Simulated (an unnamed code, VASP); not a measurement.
**One calculation of InSb3, two programs**

```
CELL_PARAMETERS angstrom
5.05679 0.00000 0.00000
0.00000 5.05679 0.00000
0.00000 0.00000 4.47880
ATOMIC_POSITIONS crystal
In 0.00000 0.00000 0.00000
Sb 0.50000 0.00000 0.50000
Sb 0.00000 0.50000 0.50000
Sb 0.50000 0.50000 0.00000
```

Alike in both runs: task single point; functional PBE; k mesh 10 × 10 × 10; occupations gaussian, width 0.15 eV; no spin polarisation.

|  | VASP | unnamed code |
| --- | --- | --- |
| version | VASP 6.6.1 | unnamed code |
| potentials or method | VASP PAW PBE potentials, release 64 (In_d, Sb) | scalar-relativistic, plane waves, PAW |
| plane-wave cutoff (eV) | 520 | 420 |
| valence electrons in the cell | 28 | 58 |

The unnamed code gave:

- gap on the k mesh at the Fermi level (eV): none
- pressure (GPa): -1.3
- traceless stress, the component that is largest in VASP (GPa): -0.29

Q: Which values does VASP return?

A: gap on the k mesh at the Fermi level (eV): none; pressure (GPa): -1.4; traceless stress, the component that is largest in VASP (GPa): -0.29.

A gap of «none» marks a metal or a gap that the smearing closes. VASP's potentials hold 28 valence electrons a cell and the unnamed code's 58, so a difference there can come from the potentials and not from the codes.

Neither program's run includes spin-orbit coupling.

Time and hardware:

- unnamed code: 24 s of wall time on 2 threads of an Arm Neoverse N1, started by `dft run input.yaml --threads 2 --pin off --max-ram 4096MiB --backend cpu --events-out ev --progress --plain --runs-dir out`.

Each time is that of a single run on a host shared with other jobs, which can slow it. A run may also have computed things that aren't shown. The unnamed code was a development build.
